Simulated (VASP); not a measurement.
# SiC (P1) in VASP: single point with PBE

Aim: the single point of SiC with PBE.

All numbers are computed with VASP 6.6.1; they aren't measurements. Logs are shortened: lines on timing, memory, paths and dates and some standing lists are left out, and cuts for length are marked.

## (1) The cell of the first run

The typed cell holds 200 atoms: a = 15.394 Å, b = 15.394 Å, c = 12.315 Å, α = 60.00°, β = 60.00°, γ = 60.00°.

## (2) Single point, PBE

The input, INCAR:

```
  ALGO = Normal
  EDIFF = 1E-6
  ENCUT = 600
  GGA = PE
  GGA_COMPAT = F
  ISIF = 2
  ISMEAR = 0
  LASPH = T
  LCHARG = F
  LREAL = Auto
  LWAVE = F
  NBANDS = 506
  NCORE = 4
  NELM = 120
  PREC = Accurate
  SIGMA = 0.01
```

The input, KPOINTS:

```
k-points
0
Gamma
  1 1 1
```

The input, POSCAR:

```
SiC
1.0
    0.0000000000     10.8849850000     10.8849850000
   10.8849850000      0.0000000000     10.8849850000
    8.7079880000      8.7079880000      0.0000000000
Si C
100 100
Direct
    0.0560760000      0.0482780000      0.0637830000
    0.0489220000      0.0480470000      0.3090100000
    0.0476440000      0.0510970000      0.5607220000
    0.0480680000      0.0506970000      0.8132470000
    0.0460050000      0.2537510000      0.0583890000
    0.0493590000      0.2512550000      0.3006940000
[... 192 lines left out ...]
    0.7971790000      0.8042700000      0.5016530000
    0.7995810000      0.8004150000      0.7514660000
```

Potentials or basis: VASP PAW PBE potentials, release 64 (Si, C).

On the command line:

```sh
cat potpaw_PBE.64/Si/POTCAR potpaw_PBE.64/C/POTCAR > POTCAR
mpirun -np 4 vasp_gam > vasp.out
```

OUTCAR:

```text
EDIFF = 1E-6
   ENCUT = 600
   GGA = PE
   ISIF = 2
   ISMEAR = 0
   LASPH = T
   LREAL = Auto
   NELM = 120
   PREC = Accurate

 ion  position               nearest neighbor table
   1  0.056  0.048  0.064- 121 1.83 102 1.87 105 1.91 101 1.97  21 2.93   2 2.96  37 3.03  17 3.05
                             5 3.06  24 3.07  18 3.08  82 3.12   4 3.13   8 3.14
   2  0.049  0.048  0.309- 102 1.87 122 1.87 106 1.90 103 1.91  18 2.91   1 2.96  82 2.99  21 3.03
                            38 3.06   6 3.08  19 3.09  86 3.11  83 3.11   3 3.11   5 3.13  22 3.13
   3  0.048  0.051  0.561- 107 1.88 123 1.89 104 1.91 103 1.93  84 3.02  19 3.04  87 3.06  22 3.06
                             7 3.07  23 3.08  20 3.11  39 3.11   4 3.11   2 3.11  83 3.14   6 3.14
   4  0.048  0.051  0.813- 101 1.83 108 1.88 124 1.89 104 1.90  17 3.01  81 3.05  84 3.05  88 3.06
                             7 3.06  20 3.06  24 3.09  23 3.09  40 3.10   3 3.11   1 3.13   8 3.15
   5  0.046  0.254  0.058- 109 1.78 105 1.84 106 1.91 125 1.92   6 2.99   8 2.99  12 3.00  89 3.02
                             9 3.02   1 3.06  86 3.09  28 3.11   2 3.13  21 3.14  85 3.14  25 3.15
   6  0.049  0.251  0.301- 110 1.80 106 1.81 126 1.91 107 1.95   5 2.99  25 3.04  86 3.05   9 3.05
                             2 3.08  90 3.09  87 3.10  22 3.13   3 3.14
   7  0.054  0.247  0.562- 127 1.80 108 1.84 111 1.92 107 2.01  27 2.99  23 3.01  87 3.03  26 3.04
                            11 3.05   4 3.06   3 3.07  10 3.11   8 3.12  88 3.13
   8  0.046  0.256  0.814- 112 1.86 105 1.88 128 1.90 108 1.98   5 2.99  92 3.00  85 3.00  27 3.01
                            11 3.02  12 3.02  88 3.05  28 3.09   7 3.12   1 3.14   4 3.15
   9  0.047  0.451  0.055- 109 1.84 113 1.87 129 1.93 110 1.93  12 2.94  89 2.98   5 3.02  93 3.04
                             6 3.05  16 3.06  90 3.09  13 3.10  32 3.11  25 3.13  29 3.14
  10  0.047  0.454  0.315- 111 1.84 114 1.86 130 1.94 110 2.05  14 2.96  94 3.00  11 3.02  91 3.03
                            90 3.06  30 3.07  13 3.08  29 3.10   7 3.11  26 3.14
  11  0.050  0.447  0.563- 111 1.84 112 1.87 115 1.91 131 1.94  91 2.97  27 3.01  10 3.02   8 3.02
                            31 3.05   7 3.05  92 3.07  30 3.07  95 3.10  14 3.11  15 3.12  12 3.13
  12  0.052  0.449  0.815- 109 1.86 132 1.88 112 1.90 116 1.91   9 2.94   5 3.00   8 3.02  28 3.03
                            92 3.06  31 3.07  32 3.08  15 3.10  89 3.11  11 3.13
  13  0.047  0.650  0.060- 113 1.84 114 1.86 117 1.92 133 1.94  16 2.94  97 2.99  93 3.00  20 3.06
                            29 3.07  14 3.07  10 3.08  94 3.09   9 3.10  33 3.12  36 3.13
  14  0.044  0.650  0.312- 114 1.83 115 1.87 134 1.95 118 1.95  10 2.96  94 3.00  98 3.02  95 3.04
                            34 3.07  13 3.07  33 3.10  11 3.11  30 3.14  15 3.14  17 3.15
  15  0.051  0.649  0.562- 116 1.87 135 1.88 119 1.92 115 1.94  34 3.04  31 3.04  18 3.07  12 3.10
                            99 3.10  19 3.11  11 3.12  96 3.13  95 3.13  35 3.14  14 3.14
[... 268 lines left out ...]
 199  0.797  0.804  0.502-  99 1.76  79 1.86  98 1.90  95 1.96
 200  0.800  0.800  0.751- 100 1.84  96 1.86  80 1.87  99 1.91

  LATTYP: Found a base centered monoclinic cell.
 ALAT       =    23.6482405410
 B/A-ratio  =     0.6509445549
 C/A-ratio  =     0.5207556439
 COS(beta)  =    -0.3905667329

  Lattice vectors:

 A1 = (  -8.7079880000,   2.1769970000,  10.8849850000)
 A2 = (   2.1769970000,  -8.7079880000,  10.8849850000)
 A3 = (   8.7079880000,   8.7079880000,   0.0000000000)

Analysis of symmetry for initial positions (statically):
=====================================================================
 Subroutine PRICEL returns:
 Original cell was already a primitive cell.

 Routine SETGRP: Setting up the symmetry group for a
 base centered monoclinic supercell.

 Subroutine GETGRP returns: Found  1 space group operations
 (whereof  1 operations were pure point group operations)
 out of a pool of  4 trial point group operations.

The static configuration has the point symmetry C_1 .

Analysis of symmetry for dynamics (positions and initial velocities):
=====================================================================
 Subroutine PRICEL returns:
 Original cell was already a primitive cell.

 Routine SETGRP: Setting up the symmetry group for a
 base centered monoclinic supercell.

 Subroutine GETGRP returns: Found  1 space group operations
 (whereof  1 operations were pure point group operations)
 out of a pool of  4 trial point group operations.

The dynamic configuration has the point symmetry C_1 .

 Subroutine INISYM returns: Found  1 space group operations
 (whereof  1 operations are pure point group operations),
 and found     1 'primitive' translations

----------------------------------------------------------------------------------------

                                     Primitive cell

  volume of cell :    2063.4953

  direct lattice vectors                    reciprocal lattice vectors
     0.000000000 10.884985000 10.884985000    -0.045934836  0.045934836  0.045934836
    10.884985000  0.000000000 10.884985000     0.045934836 -0.045934836  0.045934836
     8.707988000  8.707988000  0.000000000     0.057418545  0.057418545 -0.057418545

  length of vectors
    15.393693413 15.393693413 12.314954731     0.079561470  0.079561470  0.099451837

  position of ions in fractional coordinates (direct lattice)
     0.056076000  0.048278000  0.063783000
     0.048922000  0.048047000  0.309010000
     0.047644000  0.051097000  0.560722000
     0.048068000  0.050697000  0.813247000
     0.046005000  0.253751000  0.058389000
     0.049359000  0.251255000  0.300694000
[... 41 lines left out ...]
     0.449567000  0.248043000  0.815352000
     0.454539000  0.449861000  0.060873000
   k-points           NKPTS =      1   k-points in BZ     NKDIM =      1   number of bands    NBANDS=    506
   number of dos      NEDOS =    301   number of ions     NIONS =    200
   total plane-waves  NPLWV = ******
   dimension x,y,z NGX =   126 NGY =  126 NGZ =   98
   dimension x,y,z NGXF=   252 NGYF=  252 NGZF=  196
   ions per type =             100 100
   NGX,Y,Z   is equivalent  to a cutoff of  13.61, 13.61, 13.23 a.u.
   NGXF,Y,Z  is equivalent  to a cutoff of  27.22, 27.22, 26.46 a.u.
 SYSTEM =  unknown system
   PREC   = accura    normal or accurate (medium, high low for compatibility)
   ISTART =      0    job   : 0-new  1-cont  2-samecut
   ICHARG =      2    charge: 1-file 2-atom 10-const
   ISPIN  =      1    spin polarized calculation?
   LNONCOLLINEAR =      F non collinear calculations
   LSORBIT =      F    spin-orbit coupling
   LASPH  =      T    aspherical Exc in radial PAW
   ENCUT  =  600.0 eV  44.10 Ry    6.64 a.u.  30.75 30.75 24.60*2*pi/ulx,y,z
   NELM   =    120;   NELMIN=  2; NELMDL= -5     # of ELM steps
   EDIFF  = 0.1E-05   stopping-criterion for ELM
   LREAL  =      T    real-space projection
   EDIFFG = 0.1E-04   stopping-criterion for IOM
   NSW    =      0    number of steps for IOM
   IBRION =     -1    ionic relax: 0-MD 1-quasi-New 2-CG
   NFREE  =      0    steps in history (QN), initial steepest desc. (CG)
   ISIF   =      2    stress and relaxation
   ISYM   =      2    0-nonsym 1-usesym 2-fastsym
   POTIM  = 0.5000    time-step for ionic-motion
   TEBEG  =    0.0;   TEEND  =   0.0 temperature during run
   PSTRESS=    0.0 pullay stress
   NELECT =     800.0000    total number of electrons
   NUPDOWN=      -1.0000    fix difference up-down
   EMIN   =  10.00;   EMAX   =-10.00  energy-range for DOS
   EFERMI =   0.00;   METHOD = LEGACY
   ISMEAR =     0;   SIGMA  =   0.01  broadening in eV -4-tet -1-fermi 0-gaus
   EFERMI_NEDOS =   21; number of points for ismear=-14 and -15
   IALGO  =     38    algorithm
   IMIX   =      4    mixing-type and parameters
     AMIX     =   0.40;   BMIX     =  1.00
     AMIX_MAG =   1.60;   BMIX_MAG =  1.00
  volume/ion in A,a.u.               =      10.32        69.63
  Fermi-wavevector in a.u.,A,eV,Ry     =   1.193723  2.255810 19.387966  1.424975
  Thomas-Fermi vector in A             =   2.329731
   LORBIT       =      0    0 simple, 1 ext, 2 COOP (PROOUT), +10 PAW based schemes
   GGA     = PE    functional components
   LHFCALC =     F    Hartree Fock is set to
   AEXX    =    0.0000 exact exchange contribution
   IVDW    =     0    specifies the selected vdW correction
   LEPSILON=     F    determine dielectric tensor
   LRPA    =     F    only Hartree local field effects (RPA)
 non-spin polarized calculation
 Gauss-broadening in eV      SIGMA  =   0.01
  energy-cutoff  :      600.00
  volume of cell :     2063.50
 maximum number of plane-waves:     34394
 NGX is ok and might be reduce to   112

 number of electron     800.0000001 magnetization

 Free energy of the ion-electron system (eV)
  ---------------------------------------------------
  ext. energy  EPLUGINS =         0.00000000
  ---------------------------------------------------
  free energy    TOTEN  =     -1488.68644942 eV

  energy without entropy =    -1488.68644942  energy(sigma->0) =    -1488.68644942

 E-fermi :   8.3374     XC(G=0): -11.3638

 val. band max:        8.2839254208   @ k =   0.0000   0.0000   0.0000
 cond. band min:       9.8668931650   @ k =   0.0000   0.0000   0.0000
 fundamental gap:      1.5829677441
 Fermi energy:         8.3374451404

 k-point     1 :       0.0000    0.0000    0.0000
  band No.  band energies     occupation
      1      -7.3477      2.00000
      2      -6.6566      2.00000
      3      -6.6442      2.00000
      4      -6.5793      2.00000
      5      -6.5596      2.00000
      6      -6.4301      2.00000
[... 404 lines left out ...]
    411      11.4338      0.00000
    412      11.5196      0.00000
 [bands above 412 left out]

------------------------ aborting loop because EDIFF is reached ----------------------------------------

  FORCE on cell =-STRESS in cart. coord.  units (eV):
  Direction    XX          YY          ZZ          XY          YZ          ZX
  --------------------------------------------------------------------------------------
  -------------------------------------------------------------------------------------
  Total       73.4406293     76.3169625     58.1372089     15.5078584     13.8769042      9.7064937
  in kB       57.0221364     59.2554324     45.1399707     12.0408992     10.7745635      7.5364960
  external PRESSURE =      53.8058465 kB  Pullay stress =       0.0000000 kB

 VOLUME and BASIS-vectors are now :
 -----------------------------------------------------------------------------
  energy-cutoff  :      600.00
  volume of cell :     2063.50
      direct lattice vectors                 reciprocal lattice vectors
     0.000000000 10.884985000 10.884985000    -0.045934836  0.045934836  0.045934836
    10.884985000  0.000000000 10.884985000     0.045934836 -0.045934836  0.045934836
     8.707988000  8.707988000  0.000000000     0.057418545  0.057418545 -0.057418545

 POSITION                                       TOTAL-FORCE (eV/Angst)
 -----------------------------------------------------------------------------------
      1.08093      1.16581      1.13589        -0.054561     -1.950598     -0.868812
      3.21385      3.22337      1.05551         1.447101      0.099865      0.334791
      5.43895      5.40136      1.07479         0.102136     -0.655165     -0.573694
      7.63358      7.60496      1.07506        -0.642474     -0.416217      0.473034
      3.27053      1.00921      3.26284        -0.710937      2.343723     -0.700036
      5.35335      3.15571      3.27218         0.643130      2.324703     -0.423016
[... 192 lines left out ...]
     13.12286     13.04567     17.43175        -2.217917     -0.457796     -1.239998
     15.25626     15.24718     17.41593        -0.663034     -0.669045      0.041432
 -----------------------------------------------------------------------------------
    total drift:                                0.012523     -0.020599      0.000247

  FREE ENERGIE OF THE ION-ELECTRON SYSTEM (eV)
  ---------------------------------------------------
  free  energy   TOTEN  =     -1488.6864494221 eV

  energy  without entropy=    -1488.6864494221  energy(sigma->0) =    -1488.68644942
```

It took 16 min on 4 MPI ranks of Intel Xeon Platinum 8275CL at 3.00GHz (Skylake/Cascade Lake), shared host; peak memory 0.85 GiB.

Results:

```
Free energy            : -1488.6864 eV
Pressure               : 5.4 GPa
Largest force          : 6.744 eV/Å
Band gap on the k mesh : 1.58 eV
```

Stress tensor (GPa, compression positive):
```
5.70 1.20 0.75
1.20 5.93 1.08
0.75 1.08 4.51
```

Caveat: the k points lie up to 0.62 Å⁻¹ apart; forces of over 1 eV/Å act on the atoms, so gaps and moduli don't describe the material at rest. A k mesh can miss the band edges.
